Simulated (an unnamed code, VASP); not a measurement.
# One calculation of MoS2, two programs

File INCAR:

```
PREC     = Accurate       # precision mode
ENCUT    = 400            # plane-wave cutoff, eV
EDIFF    = 1E-6           # SCF threshold, eV
ISMEAR   = 0              # smearing method
SIGMA    = 0.05           # smearing width, eV
LREAL    = F              # projectors in reciprocal space
LASPH    = T              # aspherical terms in the spheres
NELM     = 120            # most SCF steps
ALGO     = Normal         # electronic algorithm
ISIF     = 2              # what is computed and relaxed
LWAVE    = F              # write WAVECAR
LCHARG   = T              # write CHGCAR
LDIPOL   = T            
IDIPOL   = 3            
DIPOL    = 0.5 0.5 0.389
GGA      = PE             # functional
IVDW     = 12             # dispersion correction
LELF     = T              # ELF
LVHAR    = T            
LVACPOTAV= T            
NBANDS   = 35             # bands
GGA_COMPAT= F            
NELMDL   = -8
```

File KPOINTS:

```
regular mesh
0
Gamma
  9 9 1
```

POSCAR

```
MoS2
1.0
    3.1540344390      0.0000000000      0.0000000000
   -1.5770172195      2.7314739486      0.0000000000
    0.0000000000      0.0000000000     23.7698274688
Mo S
2 4
Direct
    0.0000000000      0.0000000000      0.2552587677
    1.3333333333      1.6666666667      0.5234522892
    0.3333333333      0.6666666667      0.3212018995
    0.3333333333      0.6666666667      0.1893156358
    1.0000000000      1.0000000000      0.5893954210
    1.0000000000      1.0000000000      0.4575091573
```

Input for the unnamed code:

```yaml
crystal:
  lattice:
    - [3.1540365449, 0.0, 0.0]
    - [-1.5770182725, 2.7314757724, 0.0]
    - [0.0, 0.0, 23.7698264576]
  atoms:
    - { symbol: Mo, position: [0.0, 0.0, 0.2552587679] }
    - { symbol: S, position: [0.3333333333, 0.6666666667, 0.3212018919] }
    - { symbol: S, position: [0.3333333333, 0.6666666667, 0.1893156438] }
    - { symbol: Mo, position: [1.3333333333, 1.6666666667, 0.5234522795] }
    - { symbol: S, position: [1.0, 1.0, 0.5893954036] }
    - { symbol: S, position: [1.0, 1.0, 0.4575091555] }
basis:
  ecutwfc: 420
kpoints:
  mp_grid: { grid: [9, 9, 1] }
hamiltonian:
  xc: pbe
  pseudopotentials: { kind: paw, paw: { folder: soft_1 } }
  dispersion: d3bj
scf:
  occupations: { method: gaussian, width: 0.05 }
output:
  forces: true
  eigenvalues: true
efield:
  axis: 3
  dipole_correction: true
  ramp_width: 0.04
```

Alike in both runs: task single point; functional PBE; dispersion D3(BJ); k mesh 9 × 9 × 1; occupations gaussian, width 0.05 eV; no spin polarisation.

```csv
,VASP,unnamed code
version,VASP 6.6.1,unnamed code
potentials or method,"VASP PAW PBE potentials, release 64 (Mo_sv, S), cutoff 400 eV","scalar-relativistic, plane waves, PAW"
valence electrons in the cell,52,52
```

```csv
,VASP,unnamed code,unnamed code less VASP
gap on the k mesh at the Fermi level (eV),1.48,1.47,-0.015
least direct gap on the mesh (eV),1.75,1.75,-0.004
rms of the force components (eV/Å),0.020,0.022,+0.0018
```

Cost of the runs:

- unnamed code: 13 s of wall time on 1 thread of an Arm Neoverse V1, started by `dft run input.yaml --threads 1 --pin off --max-ram 3072MiB --backend cpu --events-out ev --progress --plain --runs-dir out`.

Each run was timed once on a host shared with other jobs, which can slow it. A run may also have computed things that aren't shown. The unnamed code was a development build.
